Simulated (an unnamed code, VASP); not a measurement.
# Ta5Si in VASP and in the unnamed code

```
Ta Si
1.0
     4.63506    0.00000    0.00000
    -2.31753    4.01408    0.00000
     0.00000    0.00000    5.59084
Ta Si
5 1
Direct
  0.00000 0.00000 0.50000
  0.66667 0.33333 0.67591
  0.66667 0.33333 0.17423
  0.33333 0.66667 0.32409
  0.33333 0.66667 0.82577
  0.00000 0.00000 0.00000
```

Alike in both runs: functional PBE; k mesh 4 × 4 × 3; occupations gaussian, width 0.2 eV; no spin polarisation.

The unnamed code relaxed the structure, and its values are those at the end. VASP's run is a single point on that final structure, the one shown.

|  | VASP | unnamed code |
| --- | --- | --- |
| version | VASP 6.6.1 | unnamed code |
| potentials or method | VASP PAW PBE potentials, release 64 (Ta_pv, Si) | scalar-relativistic, plane waves, PAW |
| plane-wave cutoff (eV) | 520 | 420 |
| valence electrons in the cell | 59 | 69 |

```csv
,VASP,unnamed code,unnamed code less VASP
gap on the k mesh at the Fermi level (eV),none,none,-
pressure (GPa),0.5,0.3,-0.13
rms of the force components (eV/Å),0.020,0.020,-0.0007
```

A gap of «none» marks a metal or a gap that the smearing closes. VASP's potentials hold 59 valence electrons a cell and the unnamed code's 69, so a difference there can come from the potentials and not from the codes.

The k mesh is coarse, so the values compare programs but aren't converged. Neither program's run includes spin-orbit coupling.

Cost of the runs:

|  | VASP | unnamed code |
| --- | --- | --- |
| wall time | not given | 8.6 s |
| run on | 1 core | 1 thread |
| processor | Intel Xeon 6975P-C (Granite Rapids) | Intel Xeon Platinum 8488C (Sapphire Rapids) |
| launch command | `mpirun -np 1 vasp_std > vasp.out` | `dft run input.yaml --threads 1 --pin off --max-ram 2560MiB --backend cpu --events-out ev --progress --plain --runs-dir out` |

Each run was timed once on a host shared with other jobs, which can slow it. The unnamed code's time covers its whole relaxation, of 5 steps. The unnamed code was a development build.
